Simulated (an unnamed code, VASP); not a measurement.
## One calculation of Cu, two programs

```
Cu
1.0
     0.00000    1.70454    1.70454
     1.70454    0.00000    1.70454
     1.70454    1.70454    0.00000
Cu
1
Direct
  0.00000 0.00000 0.00000
```

Alike in both runs: task single point; functional LDA; k mesh 20 × 20 × 20; occupations gaussian, width 0.1 eV; no spin polarisation.

|  | VASP | unnamed code |
| --- | --- | --- |
| version | VASP 6.6.1 | unnamed code |
| potentials or method | VASP PAW LDA potentials, release 64 (Cu_sv_GW), cutoff 700 eV | scalar-relativistic, plane waves, PAW |
| valence electrons in the cell | 19 | 19 |

The unnamed code gave:

```
gap on the k mesh at the Fermi level (eV) : none
pressure (GPa)                            : 22.5
```

Problem. Estimate VASP's values.

Solution. gap on the k mesh at the Fermi level (eV): none; pressure (GPa): 17.9.

LDA's correlation is that of Perdew and Zunger in VASP and of Perdew and Wang (1992) in the unnamed code. A gap of «none» marks a metal or a gap that the smearing closes.

Cost of the runs:

|  | VASP | unnamed code |
| --- | --- | --- |
| wall time | not given | 0.84 s |
| run on | 1 core | 4 threads |
| processor | AMD EPYC 7R13 (Zen 3) | AMD EPYC 7R43 (Zen 3) |
| launch command | `mpirun -np 1 vasp_std > vasp.out` | `dft run input.yaml --threads 4 --pin off --max-ram 10240MiB --backend cpu --events-out ev --progress --plain --runs-dir out` |

Each time is that of a single run on a host shared with other jobs, which can slow it. A time includes anything else that the run computed. The unnamed code was a development build. These times show the scale of the cost.
